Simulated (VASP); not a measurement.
# CuI (F-43m) in VASP: further runs, part 2 of 2

VASP 6.6.1.

### 3 Single point, PBE+U, collinear spin

Input file INCAR:

```
ALGO = Normal ; EDIFF = 1E-6
ENCUT = 520 ; GGA = PE
ISIF = 2 ; ISMEAR = -1
ISPIN = 2 ; LASPH = True
LCHARG = True ; LDAU = True
LDAUJ = 0 0 ; LDAUL = 2 -1
LDAUPRINT = 1 ; LDAUTYPE = 2
LDAUU = 6.9 0 ; LELF = True
LMAXMIX = 4 ; LORBIT = 11
LREAL = False ; LVHAR = True
LWAVE = False ; MAGMOM = 0.1 0.1 0 0
NBANDS = 30 ; NELM = 150
PREC = Accurate ; SIGMA = 0.1
```

Input file KPOINTS:

```
k-points
0
Gamma
  6 6 6
```

Input file POSCAR:

```
CuI
1.0
    6.0630000000      3.0315000000      3.0315000000
    3.0315000000      6.0630000000      3.0315000000
    3.0315000000      3.0315000000      6.0630000000
Cu I
2 2
Direct
    0.3750000000      0.3750000000      0.3750000000
    0.8750000000      0.8750000000      0.8750000000
    0.0000000000      0.0000000000      0.0000000000
    0.5000000000      0.5000000000      0.5000000000
```

Potentials or basis: VASP PAW PBE potentials, release 64 (Cu, I).

Started as:

```bash
$ cat potpaw_PBE.64/Cu/POTCAR potpaw_PBE.64/I/POTCAR > POTCAR
$ mpirun -np 1 vasp_std > vasp.out
```

OUTCAR:

```text
EDIFF = 1E-6
   ENCUT = 520
   GGA = PE
   ISIF = 2
   ISMEAR = -1
   ISPIN = 2
   LASPH = True
   LORBIT = 11
   LREAL = False
   NELM = 150
   PREC = Accurate

 ion  position               nearest neighbor table
   1  0.375  0.375  0.375-   3 2.63   4 2.63   3 2.63   3 2.63
   2  0.875  0.875  0.875-   4 2.63   3 2.63   4 2.63   4 2.63
   3  0.000  0.000  0.000-   2 2.63   1 2.63   1 2.63   1 2.63
   4  0.500  0.500  0.500-   1 2.63   2 2.63   2 2.63   2 2.63

  LATTYP: Found a trigonal (rhomboedric) cell.
 ALAT       =     7.4256281552
 COS(alpha) =     0.8333333333

  Lattice vectors:

 A1 = (   6.0630000000,   3.0315000000,   3.0315000000)
 A2 = (   3.0315000000,   6.0630000000,   3.0315000000)
 A3 = (   3.0315000000,   3.0315000000,   6.0630000000)

Analysis of symmetry for initial positions (statically):
=====================================================================
[... 1887 lines left out ...]

  FORCE on cell =-STRESS in cart. coord.  units (eV):
  Direction    XX          YY          ZZ          XY          YZ          ZX
  --------------------------------------------------------------------------------------
  -------------------------------------------------------------------------------------
  Total        0.8347006      0.8347006      0.8347006     -0.0040803     -0.0040803     -0.0040803
  in kB       12.0007564     12.0007564     12.0007564     -0.0586634     -0.0586634     -0.0586634
  external PRESSURE =      12.0007564 kB  Pullay stress =       0.0000000 kB

 VOLUME and BASIS-vectors are now :
 -----------------------------------------------------------------------------
  energy-cutoff  :      520.00
  volume of cell :      111.44
      direct lattice vectors                 reciprocal lattice vectors
     6.063000000  3.031500000  3.031500000     0.247402276 -0.082467425 -0.082467425
     3.031500000  6.063000000  3.031500000    -0.082467425  0.247402276 -0.082467425
     3.031500000  3.031500000  6.063000000    -0.082467425 -0.082467425  0.247402276

 POSITION                                       TOTAL-FORCE (eV/Angst)
 -----------------------------------------------------------------------------------
      4.54725      4.54725      4.54725         0.000409      0.000409      0.000409
     10.61025     10.61025     10.61025         0.000409      0.000409      0.000409
      0.00000      0.00000      0.00000        -0.000409     -0.000409     -0.000409
      6.06300      6.06300      6.06300        -0.000409     -0.000409     -0.000409
 -----------------------------------------------------------------------------------
    total drift:                               -0.000096     -0.000096     -0.000096

  FREE ENERGIE OF THE ION-ELECTRON SYSTEM (eV)
  ---------------------------------------------------
  free  energy   TOTEN  =        -7.5989007364 eV

  energy  without entropy=       -7.5988992695  energy(sigma->0) =       -7.59890000

 total charge

# of ion       s       p       d       tot
------------------------------------------
    1        0.301   0.242   9.539  10.081
    2        0.301   0.242   9.539  10.081
    3        1.493   2.791   0.038   4.322
    4        1.493   2.791   0.038   4.322
--------------------------------------------------
tot          3.588   6.064  19.154  28.806

 magnetization (x)

# of ion       s       p       d       tot
------------------------------------------
    1       -0.000  -0.000  -0.000  -0.000
    2       -0.000  -0.000  -0.000  -0.000
    3        0.000   0.000   0.000   0.000
    4        0.000   0.000   0.000   0.000
--------------------------------------------------
tot          0.000   0.000  -0.000   0.000
```

stdout:

```text
POSCAR found type information on POSCAR CuI
 POSCAR found :  2 types and       4 ions
 scaLAPACK will be used
 LDA part: xc-table for (Slater+PW92), standard interpolation
 POSCAR, INCAR and KPOINTS ok, starting setup
 FFT: planning ... GRIDC
 FFT: planning ... GRID_SOFT
 FFT: planning ... GRID
 WAVECAR not read
 entering main loop
```

Wall time 5.9 min (1 thread of AMD EPYC 9R45 (Zen 5), shared host); peak memory 0.58 GiB.

What came out:

```
Free energy                                           : -7.5989 eV
Pressure                                              : 1.2 GPa
Band gap on the k mesh                                : 2.17 eV
Net moment                                            : 0.00 μB per cell
Valence electrons inside the program's atomic spheres : Cu 10.08; I 4.32
```

Levels at points of the mesh, in eV from the valence-band top:
Spin up:
```
           k point  band 16  band 17  band 18  band 19  band 20  band 21
(0.00, 0.00, 0.00)     0.00     0.00     0.00     2.17     3.14     5.88
(0.50, 0.00, 0.00)    -1.71    -1.33    -1.33     4.06     4.06     5.52
(0.50, 0.50, 0.00)    -1.89    -0.74    -0.74     3.14     3.47     3.74
(0.50, 0.50, 0.50)    -0.39    -0.39    -0.39     3.29     3.29     6.38
```
Spin down:
| k point | band 15 | band 16 | band 17 | band 18 | band 19 | band 20 | band 21 | band 22 |
| --- | --- | --- | --- | --- | --- | --- | --- | --- |
| (0.00, 0.00, 0.00) | -0.74 | 0.00 | 0.00 | 0.00 | 2.17 | 3.14 | 5.88 | 5.88 |
| (0.50, 0.00, 0.00) | -1.71 | -1.71 | -1.33 | -1.33 | 4.06 | 4.06 | 5.52 | 5.52 |
| (0.50, 0.50, 0.00) | -1.89 | -1.89 | -0.74 | -0.74 | 3.14 | 3.47 | 3.74 | 6.27 |
| (0.50, 0.50, 0.50) | -0.39 | -0.39 | -0.39 | -0.39 | 3.29 | 3.29 | 6.38 | 6.38 |

Eigenvalues of the final occupation matrices:
```csv
site,spin,trace,eigenvalues
site 1 d,1,4.78,0.95 0.95 0.96 0.96 0.96
site 1 d,2,4.78,0.95 0.95 0.96 0.96 0.96
site 2 d,1,4.78,0.95 0.95 0.96 0.96 0.96
site 2 d,2,4.78,0.95 0.95 0.96 0.96 0.96
```

Caveat: spin-orbit coupling is left out, which moves the levels of the heavy elements. A k mesh can miss the band edges.
